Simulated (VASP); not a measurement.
The system is AgI.

```xyz
2
Lattice="-2.3946 2.3946 3.1948 2.3946 -2.3946 3.1948 2.3946 2.3946 -3.1948" Properties=species:S:1:pos:R:3 pbc="T T T"
Ag    2.3946    0.0000    1.5974
I     0.0000    0.0000    0.0000
```

| Item | Value |
| --- | --- |
| Program | VASP 6.6.1 |
| Task | relaxation of cell and atoms |
| Functional | PBEsol |
| Potentials or basis | VASP PAW PBE potentials, release 64 (Ag, I) |
| Cutoff | 500 eV |
| k mesh | 8 × 8 × 8 |
| Occupations | gaussian, width 0.02 eV |
| Spin | no spin polarisation |

At the start: pressure -2.4 GPa; volume 36.64 Å³/atom.

How do energy, volume and symmetry change on relaxing?

Over 11 steps the energy falls by 28.5 meV/atom and the volume is 33.49 Å³/atom (-8.6 %); space group F-43m (No. 216, to 0.05 Å).

Step by step:
| step | energy change (eV) | largest force (eV/Å) | pressure (GPa) | volume (Å³) |
| --- | --- | --- | --- | --- |
| 1 | 0.0000 | 0.0000 | -2.44 | 73.28 |
| 2 | -0.0538 | 0.0000 | -0.30 | 67.51 |
| 3 | -0.0545 | 0.0000 | 0.01 | 66.89 |
| 4 | -0.0545 | 0.0000 | 0.07 | 66.76 |
| 5 | -0.0548 | 0.0000 | 0.07 | 66.77 |
| 6 | -0.0556 | 0.0000 | 0.07 | 66.81 |
| 7 | -0.0567 | 0.0000 | 0.06 | 66.86 |
| 8 | -0.0565 | 0.0000 | 0.03 | 66.90 |
| 9 | -0.0570 | 0.0000 | 0.05 | 66.89 |
| 10 | -0.0569 | 0.0000 | -0.14 | 67.25 |
| 11 | -0.0570 | 0.0000 | 0.01 | 66.98 |

Final structure:
```xyz
2
Lattice="-2.2786 2.2786 3.2254 2.2786 -2.2786 3.2254 2.2786 2.2786 -3.2254" Properties=species:S:1:pos:R:3 pbc="T T T"
Ag    2.2786    0.0000    1.6127
I     0.0000    0.0000    0.0000
```

Caveat: the PAW data sets were made with another functional, which shifts forces and pressure a little.

Timing: the PBEsol cell relaxation behind this (2 atoms in its input) took 3.3 min on one MPI rank of Intel Xeon 6975P-C (Granite Rapids). The command was `mpirun -np 1 vasp_std > vasp.out`. The host was shared with other jobs, which can slow a run.
